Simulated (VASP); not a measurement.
# BeZn3Te (Pm-3m) in VASP: a series of runs

Runs on BeZn3Te. Level: PBE. Tasks: relaxation of cell and atoms, single point.

Program: VASP 6.6.1. These are calculated values, not measurements. Logs are shortened: lines on timing, memory, paths and dates and some standing lists are left out, and cuts for length are marked.

## 1. The cell of the first run

It takes space group Pm-3m (No. 221, cubic). Conventional cell: a = 4.250 Å, b = 4.250 Å, c = 4.250 Å, α = 90.00°, β = 90.00°, γ = 90.00°. Be (site symmetry m-3m) has 6 Zn at 2.12 Å within 2.8 Å. Zn (site symmetry 4/mmm) has 2 Be at 2.12 Å within 2.8 Å. Within 4.0 Å of Te (site symmetry m-3m) lie 12 Zn at 3.01 Å and 8 Be at 3.68 Å.

The cell was generated, and may not be a known phase.

## 2. Relaxation of cell and atoms, PBE

INCAR reads:

```
SYSTEM = BeZn3Te
  PREC = Accurate
  ENCUT = 600
  EDIFF = 1E-7
  ISMEAR = 0
  SIGMA = 0.2
  LREAL = .FALSE.
  LASPH = .TRUE.
  NELM = 120
  ALGO = Normal
  ISIF = 3
  LWAVE = .FALSE.
  LCHARG = .FALSE.
  GGA = PE
  IBRION = 2
  NSW = 36
  EDIFFG = -0.08
  GGA_COMPAT = .FALSE.
  NELMIN = 4
```

KPOINTS reads:

```
regular mesh
0
G
  4 4 4
  0 0 0
```

POSCAR reads:

```
BeZn3Te
1.0
    4.2497770100      0.0000000000      0.0000000000
    0.0000000000      4.2497770100      0.0000000000
    0.0000000000      0.0000000000      4.2497770100
Be Zn Te
1 3 1
Direct
    0.5000000000      0.5000000000      0.5000000000
    0.0000000000      0.5000000000      0.5000000000
    0.5000000000      0.5000000000      0.0000000000
    0.5000000000      0.0000000000      0.5000000000
    0.0000000000      0.0000000000      0.0000000000
```

Potentials or basis: VASP PAW PBE potentials, release 64 (Be, Zn, Te).

The run is started by

```
cat potpaw_PBE.64/Be/POTCAR potpaw_PBE.64/Zn/POTCAR potpaw_PBE.64/Te/POTCAR > POTCAR
mpirun -np 1 vasp_std > vasp.out
```

OUTCAR:

```text
SYSTEM = BeZn3Te
   PREC = Accurate
   ENCUT = 600
   EDIFF = 1E-7
   ISMEAR = 0
   LREAL = .FALSE.
   LASPH = .TRUE.
   NELM = 120
   ISIF = 3
   GGA = PE
   IBRION = 2
   NSW = 36
   EDIFFG = -0.08
   NELMIN = 4

 ion  position               nearest neighbor table
   1  0.500  0.500  0.500-   2 2.12   3 2.12   4 2.12   3 2.12   4 2.12   2 2.12
   2  0.000  0.500  0.500-   1 2.12   1 2.12   4 3.01   5 3.01   3 3.01   5 3.01   4 3.01   5 3.01
                             5 3.01   3 3.01   3 3.01   4 3.01   3 3.01   4 3.01
   3  0.500  0.500  0.000-   1 2.12   1 2.12   4 3.01   5 3.01   2 3.01   2 3.01   4 3.01   4 3.01
                             5 3.01   4 3.01   2 3.01   5 3.01   2 3.01   5 3.01
   4  0.500  0.000  0.500-   1 2.12   1 2.12   3 3.01   5 3.01   3 3.01   5 3.01   2 3.01   2 3.01
                             3 3.01   3 3.01   2 3.01   5 3.01   5 3.01   2 3.01
   5  0.000  0.000  0.000-   2 3.01   3 3.01   4 3.01   2 3.01   4 3.01   2 3.01   3 3.01   2 3.01
                             3 3.01   4 3.01   4 3.01   3 3.01

  LATTYP: Found a simple cubic cell.
 ALAT       =     4.2497770100

  Lattice vectors:

 A1 = (   4.2497770100,   0.0000000000,   0.0000000000)
 A2 = (   0.0000000000,   4.2497770100,   0.0000000000)
 A3 = (   0.0000000000,   0.0000000000,   4.2497770100)

Analysis of symmetry for initial positions (statically):
=====================================================================
 Subroutine PRICEL returns:
 Original cell was already a primitive cell.

 Routine SETGRP: Setting up the symmetry group for a
 simple cubic supercell.

 Subroutine GETGRP returns: Found 48 space group operations
 (whereof 48 operations were pure point group operations)
 out of a pool of 48 trial point group operations.

The static configuration has the point symmetry O_h .

Analysis of symmetry for dynamics (positions and initial velocities):
=====================================================================
 Subroutine PRICEL returns:
 Original cell was already a primitive cell.

 Routine SETGRP: Setting up the symmetry group for a
 simple cubic supercell.

 Subroutine GETGRP returns: Found 48 space group operations
 (whereof 48 operations were pure point group operations)
 out of a pool of 48 trial point group operations.

The dynamic configuration has the point symmetry O_h .

 Subroutine INISYM returns: Found 48 space group operations
 (whereof 48 operations are pure point group operations),
 and found     1 'primitive' translations

----------------------------------------------------------------------------------------

                                     Primitive cell

  volume of cell :      76.7535

  direct lattice vectors                    reciprocal lattice vectors
     4.249777010  0.000000000  0.000000000     0.235306464  0.000000000  0.000000000
     0.000000000  4.249777010  0.000000000     0.000000000  0.235306464  0.000000000
     0.000000000  0.000000000  4.249777010     0.000000000  0.000000000  0.235306464

  length of vectors
     4.249777010  4.249777010  4.249777010     0.235306464  0.235306464  0.235306464

  position of ions in fractional coordinates (direct lattice)
     0.500000000  0.500000000  0.500000000
     0.000000000  0.500000000  0.500000000
     0.500000000  0.500000000  0.000000000
     0.500000000  0.000000000  0.500000000
     0.000000000  0.000000000  0.000000000

  ion indices of the primitive-cell ions
   primitive index   ion index
                 1           1
                 2           2
                 3           3
                 4           4
                 5           5

----------------------------------------------------------------------------------------

 KPOINTS: regular mesh

Automatic generation of k-mesh.
 Grid dimensions read from file:
 generate k-points for:    4    4    4

 Generating k-lattice:

  Cartesian coordinates                     Fractional coordinates (reciprocal lattice)
     0.058826616  0.000000000  0.000000000     0.250000000  0.000000000  0.000000000
     0.000000000  0.058826616  0.000000000     0.000000000  0.250000000  0.000000000
     0.000000000  0.000000000  0.058826616     0.000000000  0.000000000  0.250000000

  Length of vectors
     0.058826616  0.058826616  0.058826616

  Shift w.r.t. Gamma in fractional coordinates (k-lattice)
[... 26 lines left out ...]
   NGXF,Y,Z  is equivalent  to a cutoff of  28.17, 28.17, 28.17 a.u.
 SYSTEM =  BeZn3Te
   PREC   = accura    normal or accurate (medium, high low for compatibility)
   ISTART =      0    job   : 0-new  1-cont  2-samecut
   ICHARG =      2    charge: 1-file 2-atom 10-const
   ISPIN  =      1    spin polarized calculation?
   LNONCOLLINEAR =      F non collinear calculations
   LSORBIT =      F    spin-orbit coupling
   LASPH  =      T    aspherical Exc in radial PAW
   ENCUT  =  600.0 eV  44.10 Ry    6.64 a.u.   8.49  8.49  8.49*2*pi/ulx,y,z
   NELM   =    120;   NELMIN=  4; NELMDL= -5     # of ELM steps
   EDIFF  = 0.1E-06   stopping-criterion for ELM
   LREAL  =      F    real-space projection
   EDIFFG = -.8E-01   stopping-criterion for IOM
   NSW    =     36    number of steps for IOM
   IBRION =      2    ionic relax: 0-MD 1-quasi-New 2-CG
   NFREE  =      1    steps in history (QN), initial steepest desc. (CG)
   ISIF   =      3    stress and relaxation
   ISYM   =      2    0-nonsym 1-usesym 2-fastsym
   POTIM  = 0.5000    time-step for ionic-motion
   TEBEG  =    0.0;   TEEND  =   0.0 temperature during run
   PSTRESS=    0.0 pullay stress
   NELECT =      44.0000    total number of electrons
   NUPDOWN=      -1.0000    fix difference up-down
   EMIN   =  10.00;   EMAX   =-10.00  energy-range for DOS
   EFERMI =   0.00;   METHOD = LEGACY
   ISMEAR =     0;   SIGMA  =   0.20  broadening in eV -4-tet -1-fermi 0-gaus
   EFERMI_NEDOS =   21; number of points for ismear=-14 and -15
   IALGO  =     38    algorithm
   IMIX   =      4    mixing-type and parameters
     AMIX     =   0.40;   BMIX     =  1.00
     AMIX_MAG =   1.60;   BMIX_MAG =  1.00
  volume/ion in A,a.u.               =      15.35       103.59
  Fermi-wavevector in a.u.,A,eV,Ry     =   1.359960  2.569952 25.163868  1.849492
  Thomas-Fermi vector in A             =   2.486663
   LORBIT       =      0    0 simple, 1 ext, 2 COOP (PROOUT), +10 PAW based schemes
   GGA     = PE    functional components
   LHFCALC =     F    Hartree Fock is set to
   AEXX    =    0.0000 exact exchange contribution
   IVDW    =     0    specifies the selected vdW correction
   LEPSILON=     F    determine dielectric tensor
   LRPA    =     F    only Hartree local field effects (RPA)
 conjugate gradient relaxation of ions
 non-spin polarized calculation
 Gauss-broadening in eV      SIGMA  =   0.20
  energy-cutoff  :      600.00
  volume of cell :       76.75
 maximum number of plane-waves:      2562
 NGX is ok and might be reduce to    36
   NGX = 17   NGY = 17   NGZ = 17

--------------------------------------- Ionic step        1  -------------------------------------------

 number of electron      44.0000024 magnetization

 Free energy of the ion-electron system (eV)
  ---------------------------------------------------
  ext. energy  EPLUGINS =         0.00000000
  ---------------------------------------------------
  free energy    TOTEN  =        -7.74518400 eV

  energy without entropy =       -7.66441237  energy(sigma->0) =       -7.70479818

 E-fermi :   5.7881     XC(G=0): -11.2443

 val. band max:        5.5722059199   @ k =   0.2500   0.0000   0.0000
 cond. band min:       5.8122932137   @ k =   0.2500   0.0000   0.0000
 fundamental gap:      0.2400872937
 Fermi energy:         5.7881007580

 k-point     1 :       0.0000    0.0000    0.0000
  band No.  band energies     occupation
      1      -7.4791      2.00000
      2      -3.1342      2.00000
      3      -2.1006      2.00000
      4      -2.1006      2.00000
      5      -2.1006      2.00000
      6      -1.9151      2.00000
[... 279 lines left out ...]
     25      12.9169      0.00000
     26      12.9169      0.00000

------------------------ aborting loop because EDIFF is reached ----------------------------------------

  FORCE on cell =-STRESS in cart. coord.  units (eV):
  Direction    XX          YY          ZZ          XY          YZ          ZX
  --------------------------------------------------------------------------------------
  -------------------------------------------------------------------------------------
  Total        7.7946923      7.7946923      7.7946923      0.0000000     -0.0000000      0.0000000
  in kB      162.7088331    162.7088331    162.7088331      0.0000000     -0.0000000      0.0000000
  external PRESSURE =     162.7088331 kB  Pullay stress =       0.0000000 kB

 VOLUME and BASIS-vectors are now :
 -----------------------------------------------------------------------------
  energy-cutoff  :      600.00
  volume of cell :       76.75
      direct lattice vectors                 reciprocal lattice vectors
     4.249777010  0.000000000  0.000000000     0.235306464  0.000000000  0.000000000
     0.000000000  4.249777010  0.000000000     0.000000000  0.235306464  0.000000000
     0.000000000  0.000000000  4.249777010     0.000000000  0.000000000  0.235306464

 POSITION                                       TOTAL-FORCE (eV/Angst)
 -----------------------------------------------------------------------------------
      2.12489      2.12489      2.12489         0.000000      0.000000      0.000000
      0.00000      2.12489      2.12489         0.000000      0.000000      0.000000
      2.12489      2.12489      0.00000         0.000000      0.000000      0.000000
      2.12489      0.00000      2.12489         0.000000      0.000000      0.000000
      0.00000      0.00000      0.00000         0.000000      0.000000      0.000000
 -----------------------------------------------------------------------------------
    total drift:                                0.000000      0.000000      0.000000

  FREE ENERGIE OF THE ION-ELECTRON SYSTEM (eV)
  ---------------------------------------------------
  free  energy   TOTEN  =        -7.7451839982 eV

  energy  without entropy=       -7.6644123674  energy(sigma->0) =       -7.70479818

--------------------------------------- Ionic step        2  -------------------------------------------

 number of electron      44.0000024 magnetization

 Free energy of the ion-electron system (eV)
  ---------------------------------------------------
  ext. energy  EPLUGINS =         0.00000000
  ---------------------------------------------------
  free energy    TOTEN  =        -8.49549912 eV

  energy without entropy =       -8.42534070  energy(sigma->0) =       -8.46041991

 E-fermi :   3.6148     XC(G=0): -10.2138

 val. band max:        3.5998052214   @ k =   0.5000   0.2500   0.0000
 cond. band min:       3.7308138279   @ k =   0.5000   0.2500   0.2500
 fundamental gap:      0.1310086065
 Fermi energy:         3.6148413348

 k-point     1 :       0.0000    0.0000    0.0000
  band No.  band energies     occupation
      1      -8.0903      2.00000
      2      -4.3217      2.00000
      3      -3.5087      2.00000
      4      -3.5087      2.00000
      5      -3.5087      2.00000
      6      -3.3640      2.00000
[... 279 lines left out ...]
     25       9.5578      0.00000
     26       9.5578      0.00000

------------------------ aborting loop because EDIFF is reached ----------------------------------------

  FORCE on cell =-STRESS in cart. coord.  units (eV):
  Direction    XX          YY          ZZ          XY          YZ          ZX
  --------------------------------------------------------------------------------------
  -------------------------------------------------------------------------------------
  Total       -0.2150560     -0.2150560     -0.2150560     -0.0000000      0.0000000      0.0000000
  in kB       -3.6114958     -3.6114958     -3.6114958     -0.0000000      0.0000000      0.0000000
  external PRESSURE =      -3.6114958 kB  Pullay stress =       0.0000000 kB

 VOLUME and BASIS-vectors are now :
 -----------------------------------------------------------------------------
  energy-cutoff  :      600.00
  volume of cell :       95.41
      direct lattice vectors                 reciprocal lattice vectors
     4.569391388  0.000000000  0.000000000     0.218847526 -0.000000000  0.000000000
     0.000000000  4.569391388  0.000000000    -0.000000000  0.218847526  0.000000000
    -0.000000000 -0.000000000  4.569391388    -0.000000000  0.000000000  0.218847526

 POSITION                                       TOTAL-FORCE (eV/Angst)
 -----------------------------------------------------------------------------------
      2.28470      2.28470      2.28470         0.000000      0.000000      0.000000
     -0.00000      2.28470      2.28470        -0.000000     -0.000000      0.000000
      2.28470      2.28470      0.00000         0.000000      0.000000      0.000000
      2.28470     -0.00000      2.28470        -0.000000     -0.000000      0.000000
      0.00000      0.00000      0.00000         0.000000      0.000000      0.000000
 -----------------------------------------------------------------------------------
    total drift:                                0.000000      0.000000      0.000000

  FREE ENERGIE OF THE ION-ELECTRON SYSTEM (eV)
  ---------------------------------------------------
  free  energy   TOTEN  =        -8.4954991206 eV

  energy  without entropy=       -8.4253407009  energy(sigma->0) =       -8.46041991

 reached required accuracy - stopping structural energy minimisation
```

Run time: 37 s. Hardware: 1 thread of Intel Xeon 8481C, shared host; peak memory 0.23 GiB.

What came out:

* Free energy: -8.4955 eV
* Relaxed volume: 19.08 Å³/atom
* Relaxed cell: a = 4.569 Å, b = 4.569 Å, c = 4.569 Å, α = 90.00°, β = 90.00°, γ = 90.00°
* Space group after relaxing (to 0.1 Å): Pm-3m (No. 221)
* Energy gained by relaxing: 150.1 meV/atom
* Ionic steps: 2
* Pressure after relaxing: -0.4 GPa
* Band gap on the k mesh: zero (bands 22 and 23 overlap by 3.66 eV)

The path:
| step | energy change (eV) | largest force (eV/Å) | pressure (GPa) | volume (Å³) |
| --- | --- | --- | --- | --- |
| 1 | 0.0000 | 0.0000 | 16.27 | 76.75 |
| 2 | -0.7503 | 0.0000 | -0.36 | 95.41 |

Final structure:
```xyz
5
Lattice="4.5694 0.0000 0.0000 0.0000 4.5694 0.0000 0.0000 0.0000 4.5694" Properties=species:S:1:pos:R:3 pbc="T T T"
Be    2.2847    2.2847    2.2847
Zn    0.0000    2.2847    2.2847
Zn    2.2847    2.2847    0.0000
Zn    2.2847    0.0000    2.2847
Te    0.0000    0.0000    0.0000
```

Levels at points of the mesh, in eV from the Fermi level:
```tsv
k point	band 19	band 20	band 21	band 22	band 23	band 24	band 25	band 26
(0.00, 0.00, 0.00)	-3.10	-3.10	-0.51	-0.51	0.89	0.89	0.89	5.87
(0.50, 0.00, 0.00)	-1.74	-1.74	-0.66	-0.66	-0.58	0.28	2.41	5.25
(0.50, 0.50, 0.00)	-5.28	-1.07	0.35	0.35	0.36	1.00	2.00	2.93
(0.50, 0.50, 0.50)	-3.90	-3.90	-3.31	-3.31	-3.31	5.94	5.94	5.94
```

Caveat: the k points lie up to 0.34 Å⁻¹ apart in the final cell, too coarse for converged energies and pressures of a metal; the volume moved by over 15 % at a fixed basis, so the end points are rough; spin-orbit coupling is left out, which moves the levels of the heavy elements.

[end of part 1 of 2]

The gap in the log of VASP goes by the Fermi energy; the results here count the filled bands.